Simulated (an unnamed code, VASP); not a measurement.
Au: VASP beside the unnamed code

```
Au
1.0
     0.00000    2.07618    2.10686
     2.07618    0.00000    2.10686
     2.07618    2.07618    0.00000
Au
1
Direct
  0.00000 0.00000 0.00000
```

Change from the starting cell: strain +0.015 along x and y, +0.030 along z, atoms carried along.

Alike in both runs: task single point; functional r2SCAN; k mesh 20 × 20 × 20; no spin polarisation.

```csv
,VASP,unnamed code
version,VASP 6.6.1,unnamed code
potentials or method,"VASP PAW PBE potentials, release 64 (Au)","scalar-relativistic, plane waves, PAW"
plane-wave cutoff (eV),520,500
occupations,"methfessel-paxton of order 1, width 0.4 eV","cold, width 0.4 eV"
valence electrons in the cell,11,19
```

```tsv
	VASP	unnamed code	unnamed code less VASP
gap on the k mesh at the Fermi level (eV)	none	none	-
pressure (GPa)	-4.7	-4.8	-0.18
traceless stress, the component that is largest in VASP (GPa)	-0.24	-0.16	+0.076
```

VASP's potentials were made for PBE, not for r2SCAN. A gap of «none» marks a metal or a gap that the smearing closes. VASP's potentials hold 11 valence electrons a cell and the unnamed code's 19, so a difference there can come from the potentials and not from the codes.

Spin-orbit coupling is off throughout.

How long it took:

|  | VASP | unnamed code |
| --- | --- | --- |
| wall time | not given | 41 s |
| run on | 1 core | 1 thread |
| processor | Intel Xeon Platinum 8375C (Ice Lake) | AMD EPYC (Zen 3) |
| launch command | `mpirun -np 1 vasp_std > vasp.out` | `dft run input.yaml --threads 1 --pin off --max-ram 2560MiB --backend cpu --events-out ev --progress --plain --runs-dir out` |

Each time is that of a single run on a host shared with other jobs, which can slow it. A time includes anything else that the run computed. The unnamed code was a development build.
